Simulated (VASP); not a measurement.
# BePt in VASP: single point with PBE

Aim: the single point of BePt with PBE.

All numbers are computed with VASP 6.6.1; they aren't measurements. Logs are shortened: lines on timing, memory, paths and dates and some standing lists are left out, and cuts for length are marked.

## (1) The cell of the first run

The typed cell holds 8 atoms: a = 3.062 Å, b = 5.737 Å, c = 5.733 Å, α = 100.96°, β = 104.99°, γ = 74.98°.

## (2) Single point, PBE

INCAR

```
SYSTEM = BePt
PREC     = Accurate       ! precision mode
ENCUT    = 520            ! plane-wave cutoff, eV
EDIFF    = 1E-7           ! SCF threshold, eV
ISMEAR   = 0              ! smearing method
SIGMA    = 0.2            ! smearing width, eV
LREAL    = .FALSE.        ! projectors in reciprocal space
LASPH    = .TRUE.         ! aspherical terms in the spheres
NELM     = 80             ! most SCF steps
ALGO     = Fast           ! electronic algorithm
ISIF     = 2              ! what is computed and relaxed
LWAVE    = .FALSE.        ! write WAVECAR
LCHARG   = .TRUE.         ! write CHGCAR
GGA      = PE             ! functional
LELF     = .TRUE.         ! ELF
LVHAR    = .TRUE.       
NBANDS   = 34             ! bands
```

KPOINTS

```
Automatic mesh
0
G
  6 4 4
  0 0 0
```

POSCAR

```
BePt
1.0
    0.5262879587      2.1340192854      2.1318054628
    4.3621469255      3.1085990431     -2.0539190828
   -4.3589261884      2.0519263938     -3.1075292120
Be Pt
4 4
Direct
    0.1708938418      0.4556064474      0.5443448554
    0.3290902292      1.0443939995      0.4556586542
    0.3291766546      0.5444172420     -0.0443589459
    0.1708411528      0.9555868451      1.0443596166
   -0.1173924089      0.2371315303      0.7629746261
    0.6175396281      0.7629750247      0.7370335492
    0.6173603284      0.2628769416      0.2370486551
   -0.1175094260      0.7370119694      0.2629389894
```

Potentials or basis: VASP PAW PBE potentials, release 64 (Be, Pt).

The run is started by

```sh
cat potpaw_PBE.64/Be/POTCAR potpaw_PBE.64/Pt/POTCAR > POTCAR
mpirun -np 1 vasp_std > vasp.out
```

OUTCAR:

```text
SYSTEM = BePt
   PREC = Accurate
   ENCUT = 520
   EDIFF = 1E-7
   ISMEAR = 0
   LREAL = .FALSE.
   LASPH = .TRUE.
   NELM = 80
   ISIF = 2
   GGA = PE

 ion  position               nearest neighbor table
   1  0.171  0.456  0.544-   3 2.27   2 2.27   8 2.35   5 2.38   5 2.38   6 2.42   7 2.43   7 2.43
                             6 2.43
   2  0.329  0.044  0.456-   4 2.27   1 2.27   6 2.35   7 2.38   7 2.38   8 2.43   5 2.43   5 2.43
                             8 2.43
   3  0.329  0.544  0.956-   1 2.27   4 2.27   7 2.35   6 2.38   6 2.38   5 2.42   8 2.43   8 2.43
                             5 2.43
   4  0.171  0.956  0.044-   2 2.27   3 2.27   5 2.35   8 2.38   8 2.38   7 2.42   6 2.43   6 2.43
                             7 2.43
   5  0.883  0.237  0.763-   4 2.35   1 2.38   1 2.38   3 2.42   2 2.43   2 2.43   3 2.43   7 2.93
                             6 2.94   7 3.00   6 3.00   7 3.05   6 3.05
   6  0.618  0.763  0.737-   2 2.35   3 2.38   3 2.38   1 2.42   4 2.43   4 2.43   1 2.43   8 2.93
                             5 2.94   8 3.00   5 3.00   8 3.05   5 3.05
   7  0.617  0.263  0.237-   3 2.35   2 2.38   2 2.38   4 2.42   1 2.43   1 2.43   4 2.43   5 2.93
                             8 2.94   5 3.00   8 3.00   5 3.05   8 3.05
   8  0.882  0.737  0.263-   1 2.35   4 2.38   4 2.38   2 2.43   3 2.43   3 2.43   2 2.43   6 2.93
                             7 2.94   6 3.00   7 3.00   6 3.05   7 3.05

  LATTYP: Found a triclinic cell.
 ALAT       =     5.7587580140
 B/A-ratio  =     1.2674153599
 C/A-ratio  =     0.5317052888
 COS(alpha) =     0.0004990129
 COS(beta)  =     0.2742435864
 COS(gamma) =     0.6334624384

  Lattice vectors:

 A1 = (   3.8326382297,  -4.1859456792,   0.9757237492)
 A2 = (  -0.0032207371,  -5.1605254369,   5.1614482948)
 A3 = (  -0.5262879587,  -2.1340192854,  -2.1318054628)

Analysis of symmetry for initial positions (statically):
=====================================================================
 Subroutine PRICEL returns:
 Original cell was already a primitive cell.

 Routine SETGRP: Setting up the symmetry group for a
 triclinic supercell.

 Subroutine GETGRP returns: Found  1 space group operations
 (whereof  1 operations were pure point group operations)
 out of a pool of  2 trial point group operations.

The static configuration has the point symmetry C_1 .

Analysis of symmetry for dynamics (positions and initial velocities):
=====================================================================
 Subroutine PRICEL returns:
 Original cell was already a primitive cell.

 Routine SETGRP: Setting up the symmetry group for a
 triclinic supercell.

 Subroutine GETGRP returns: Found  1 space group operations
 (whereof  1 operations were pure point group operations)
 out of a pool of  2 trial point group operations.

The dynamic configuration has the point symmetry C_1 .

 Subroutine INISYM returns: Found  1 space group operations
 (whereof  1 operations are pure point group operations),
 and found     1 'primitive' translations

----------------------------------------------------------------------------------------

                                     Primitive cell

  volume of cell :      93.1350

  direct lattice vectors                    reciprocal lattice vectors
     0.526287959  2.134019285  2.131805463    -0.058469629  0.241674663  0.241594967
     4.362146926  3.108599043 -2.053919083     0.118170718  0.082213172 -0.111471860
    -4.358926188  2.051926394 -3.107529212    -0.118215773  0.111453229 -0.082384535

  length of vectors
     3.061962093  5.736749725  5.733007696     0.346689296  0.182069491  0.182164768

  position of ions in fractional coordinates (direct lattice)
     0.170893842  0.455606447  0.544344855
     0.329090229  0.044394000  0.455658654
     0.329176655  0.544417242  0.955641054
     0.170841153  0.955586845  0.044359617
     0.882607591  0.237131530  0.762974626
     0.617539628  0.762975025  0.737033549
     0.617360328  0.262876942  0.237048655
     0.882490574  0.737011969  0.262938989

  ion indices of the primitive-cell ions
   primitive index   ion index
                 1           1
                 2           2
                 3           3
                 4           4
                 5           5
                 6           6
                 7           7
                 8           8

----------------------------------------------------------------------------------------

 KPOINTS: Automatic mesh

Automatic generation of k-mesh.
 Grid dimensions read from file:
 generate k-points for:    6    4    4

 Generating k-lattice:

  Cartesian coordinates                     Fractional coordinates (reciprocal lattice)
    -0.009744938  0.040279110  0.040265828     0.166666667  0.000000000  0.000000000
     0.029542679  0.020553293 -0.027867965     0.000000000  0.250000000  0.000000000
    -0.029553943  0.027863307 -0.020596134    -0.000000000  0.000000000  0.250000000

  Length of vectors
     0.057781549  0.045517373  0.045541192

  Shift w.r.t. Gamma in fractional coordinates (k-lattice)
     0.000000000  0.000000000  0.000000000

 Subroutine IBZKPT returns following result:
 ===========================================

 Found     52 irreducible k-points:

 Following reciprocal coordinates:
            Coordinates               Weight
  0.000000  0.000000  0.000000      1.000000
  0.166667  0.000000  0.000000      2.000000
  0.333333  0.000000  0.000000      2.000000
  0.500000  0.000000  0.000000      1.000000
 -0.000000  0.250000 -0.000000      2.000000
  0.166667  0.250000 -0.000000      2.000000
[... 16 lines left out ...]
  0.333333  0.250000  0.250000      2.000000
  0.500000  0.250000  0.250000      2.000000
 [... further k-points ...]
   k-points           NKPTS =     52   k-points in BZ     NKDIM =     52   number of bands    NBANDS=     34
   number of dos      NEDOS =    301   number of ions     NIONS =      8
   total plane-waves  NPLWV =  55296
   dimension x,y,z NGX =    24 NGY =   48 NGZ =   48
   dimension x,y,z NGXF=    48 NGYF=   96 NGZF=   96
   ions per type =               4   4
   NGX,Y,Z   is equivalent  to a cutoff of  13.03, 13.91, 13.92 a.u.
   NGXF,Y,Z  is equivalent  to a cutoff of  26.06, 27.82, 27.84 a.u.
 SYSTEM =  BePt
   PREC   = accura    normal or accurate (medium, high low for compatibility)
   ISTART =      0    job   : 0-new  1-cont  2-samecut
   ICHARG =      2    charge: 1-file 2-atom 10-const
   ISPIN  =      1    spin polarized calculation?
   LNONCOLLINEAR =      F non collinear calculations
   LSORBIT =      F    spin-orbit coupling
   LASPH  =      T    aspherical Exc in radial PAW
   ENCUT  =  520.0 eV  38.22 Ry    6.18 a.u.   5.69 10.67 10.66*2*pi/ulx,y,z
   NELM   =     80;   NELMIN=  2; NELMDL= -5     # of ELM steps
   EDIFF  = 0.1E-06   stopping-criterion for ELM
   LREAL  =      F    real-space projection
   EDIFFG = 0.1E-05   stopping-criterion for IOM
   NSW    =      0    number of steps for IOM
   IBRION =     -1    ionic relax: 0-MD 1-quasi-New 2-CG
   NFREE  =      0    steps in history (QN), initial steepest desc. (CG)
   ISIF   =      2    stress and relaxation
   ISYM   =      2    0-nonsym 1-usesym 2-fastsym
   POTIM  = 0.5000    time-step for ionic-motion
   TEBEG  =    0.0;   TEEND  =   0.0 temperature during run
   PSTRESS=    0.0 pullay stress
   NELECT =      48.0000    total number of electrons
   NUPDOWN=      -1.0000    fix difference up-down
   EMIN   =  10.00;   EMAX   =-10.00  energy-range for DOS
   EFERMI =   0.00;   METHOD = LEGACY
   ISMEAR =     0;   SIGMA  =   0.20  broadening in eV -4-tet -1-fermi 0-gaus
   EFERMI_NEDOS =   21; number of points for ismear=-14 and -15
   IALGO  =     68    algorithm
   IMIX   =      4    mixing-type and parameters
     AMIX     =   0.40;   BMIX     =  1.00
     AMIX_MAG =   1.60;   BMIX_MAG =  1.00
  volume/ion in A,a.u.               =      11.64        78.56
  Fermi-wavevector in a.u.,A,eV,Ry     =   1.312555  2.480369 23.440128  1.722801
  Thomas-Fermi vector in A             =   2.442939
   LORBIT       =      0    0 simple, 1 ext, 2 COOP (PROOUT), +10 PAW based schemes
   GGA     = PE    functional components
   LHFCALC =     F    Hartree Fock is set to
   AEXX    =    0.0000 exact exchange contribution
   IVDW    =     0    specifies the selected vdW correction
   LEPSILON=     F    determine dielectric tensor
   LRPA    =     F    only Hartree local field effects (RPA)
 non-spin polarized calculation
 RMM-DIIS sequential band-by-band and
 Gauss-broadening in eV      SIGMA  =   0.20
  energy-cutoff  :      520.00
  volume of cell :       93.14
 maximum number of plane-waves:      2539
   NGX = 11   NGY = 21   NGZ = 21

 number of electron      47.9999999 magnetization

 Free energy of the ion-electron system (eV)
  ---------------------------------------------------
  ext. energy  EPLUGINS =         0.00000000
  ---------------------------------------------------
  free energy    TOTEN  =       -44.82097328 eV

  energy without entropy =      -44.78643514  energy(sigma->0) =      -44.80370421

 E-fermi :   9.5848     XC(G=0): -12.3978

 val. band max:        9.5836340092   @ k =   0.0000   0.0000   0.0000
 cond. band min:       9.6226625363   @ k =   0.0000   0.0000   0.5000
 fundamental gap:      0.0390285271
 Fermi energy:         9.5848034038

 k-point     1 :       0.0000    0.0000    0.0000
  band No.  band energies     occupation
      1      -0.9103      2.00000
      2       1.8142      2.00000
      3       1.8172      2.00000
      4       2.8541      2.00000
      5       4.2351      2.00000
      6       4.5323      2.00000
[... 26 lines left out ...]
     33      17.8844      0.00000
     34      17.8853      0.00000

 k-point     2 :       0.1667    0.0000    0.0000
  band No.  band energies     occupation
      1      -0.3640      2.00000
      2       2.3106      2.00000
      3       2.3142      2.00000
      4       3.0743      2.00000
      5       4.4459      2.00000
      6       4.4474      2.00000
[... 26 lines left out ...]
     33      17.4540      0.00000
     34      18.5565      0.00000
[... 775 lines left out ...]
     33      16.9624      0.00000
     34      17.3399      0.00000

 k-point    24 :       0.5000    0.2500    0.2500
  band No.  band energies     occupation
      1       2.6235      2.00000
      2       2.6603      2.00000
      3       2.8156      2.00000
      4       2.8372      2.00000
      5       4.1785      2.00000
      6       4.2497      2.00000
[... 26 lines left out ...]
     33      17.2254      0.00000
     34      17.2481      0.00000

 [... further k-points ...]
[... 5 lines left out ...]
  --------------------------------------------------------------------------------------
  -------------------------------------------------------------------------------------
  Total       -0.0459660     -0.0696356     -0.0168339      0.0200584     -0.0671051      0.0572773
  in kB       -0.7907409     -1.1979223     -0.2895888      0.3450597     -1.1543915      0.9853263
  external PRESSURE =      -0.7594174 kB  Pullay stress =       0.0000000 kB

 VOLUME and BASIS-vectors are now :
 -----------------------------------------------------------------------------
  energy-cutoff  :      520.00
  volume of cell :       93.14
      direct lattice vectors                 reciprocal lattice vectors
     0.526287959  2.134019285  2.131805463    -0.058469629  0.241674663  0.241594967
     4.362146926  3.108599043 -2.053919083     0.118170718  0.082213172 -0.111471860
    -4.358926188  2.051926394 -3.107529212    -0.118215773  0.111453229 -0.082384535

 POSITION                                       TOTAL-FORCE (eV/Angst)
 -----------------------------------------------------------------------------------
     -0.29540      2.89794     -2.26303         0.000775     -0.000266     -0.000675
     -1.61933      1.77527     -0.80560        -0.000864      0.000313      0.000719
     -1.61750      4.35575     -3.38613        -0.001701      0.000278      0.000462
      4.06496      3.42614     -1.73635         0.001760     -0.000543     -0.000371
     -1.82684      4.18622     -0.97647        -0.002285     -0.001363      0.000578
      0.44054      5.20196     -2.54097        -0.000788     -0.001027     -0.000466
      0.43834      2.62104      0.03953         0.002460      0.001055      0.000295
      2.53327      4.71386     -0.44956         0.000644      0.001553     -0.000541
 -----------------------------------------------------------------------------------
    total drift:                                0.000004     -0.000001      0.000002

  FREE ENERGIE OF THE ION-ELECTRON SYSTEM (eV)
  ---------------------------------------------------
  free  energy   TOTEN  =       -44.8209732790 eV

  energy  without entropy=      -44.7864351400  energy(sigma->0) =      -44.80370421
```

Wall time 4.8 min (1 thread of Intel Xeon 8259CL, shared host); peak memory 0.3 GiB.

Results:

* Free energy: -44.8210 eV
* Pressure: -0.1 GPa
* Band gap on the k mesh: zero (bands 24 and 25 overlap by 1.38 eV)

Forces on the atoms (eV/Å):
```
Be   0.001  0.000 -0.001
Be  -0.001  0.000  0.001
Be  -0.002  0.000  0.000
Be   0.002 -0.001  0.000
Pt  -0.002 -0.001  0.001
Pt  -0.001 -0.001  0.000
Pt   0.002  0.001  0.000
Pt   0.001  0.002 -0.001
```

Caveat: the k points lie up to 0.36 Å⁻¹ apart, too coarse for converged energies and pressures of a metal; spin-orbit coupling is left out, which moves the levels of the heavy elements.

The gap in the log of VASP goes by the Fermi energy; the results here count the filled bands.